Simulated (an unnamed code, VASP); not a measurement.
Se in VASP and in the unnamed code

Contents of INCAR:

```
PREC = Accurate ; ENCUT = 520
EDIFF = 1E-6 ; ISMEAR = -1
SIGMA = 0.01 ; LREAL = False
LASPH = True ; NELM = 150
ALGO = Normal ; ISIF = 2
LWAVE = False ; LCHARG = False
ISPIN = 2 ; MAGMOM = 2
LORBIT = 11 ; GGA = B5
ALDAX = 1.0 ; AGGAX = 1.0
AGGAC = 1.0 ; ALDAC = 0.0
ISYM = 0 ; NBANDS = 13
```

Contents of KPOINTS:

```
Automatic mesh
0
Gamma
  1 1 1
```

POSCAR

```
Se
1.0
   14.0000000000      0.0000000000      0.0000000000
    0.0000000000     14.4000000000      0.0000000000
    0.0000000000      0.0000000000     14.8000000000
Se
1
Direct
    0.5000000000      0.5000000000      0.5000000000
```

Input for the unnamed code:

```yaml
crystal:
  lattice:
    - [14.0, 0.0, 0.0]
    - [0.0, 14.4, 0.0]
    - [0.0, 0.0, 14.8]
  atoms:
    - { symbol: Se, position: [0.5, 0.5, 0.5], spin: 2.0 }
  symmetry: { detect: false, time_reversal: true }
hamiltonian:
  xc: blyp
  pseudopotentials:
    kind: paw
    paw:
      Se: "pseudopotentials/Se.paw"
basis:
  ecutwfc: 420
  fft_grid_basis: typed
kpoints:
  mp_grid: { grid: [1, 1, 1], shift: [0, 0, 0] }
magnetization:
  spin_polarized: true
scf:
  occupations: { method: fermi_dirac, width: 0.01 }
```

Alike in both runs: task single point; functional BLYP; k mesh 1 × 1 × 1; occupations fermi-dirac, width 0.01 eV; collinear spin.

|  | VASP | unnamed code |
| --- | --- | --- |
| version | VASP 6.6.1 | unnamed code |
| potentials or method | VASP PAW PBE potentials, release 64 (Se), cutoff 520 eV | plane waves (420 eV) with PAW, scalar-relativistic |
| valence electrons in the cell | 6 | 16 |

|  | VASP | unnamed code | unnamed code less VASP |
| --- | --- | --- | --- |
| net moment per atom (μB) | 2.00 | 2.00 | 0.000 |
| size of the moment on the site where the two differ most (μB) | 1.11 | 2.00 | +0.892 |

VASP's potentials were made for PBE, not for BLYP. Site moments also hang on the region over which each program counts them. VASP's potentials hold 6 valence electrons a cell and the unnamed code's 16, so a difference there can come from the potentials and not from the codes. The unnamed code's warnings: negative dielectric reading, stability check not made.

Time and hardware:

|  | VASP | unnamed code |
| --- | --- | --- |
| wall time | not given | 128 s |
| run on | 1 core | 4 threads |
| processor | Intel Xeon Platinum 8488C (Sapphire Rapids) | Arm Neoverse V1 |
| launch command | `mpirun -np 1 vasp_gam > vasp.out` | `dft run input.yaml --threads 4 --pin off --max-ram 8192MiB --backend cpu --events-out ev --progress --plain --runs-dir out` |

Each run was timed once on a shared host, so it is rough. A run may also have computed things that aren't shown. The unnamed code was a development build. These times show the scale of the cost.
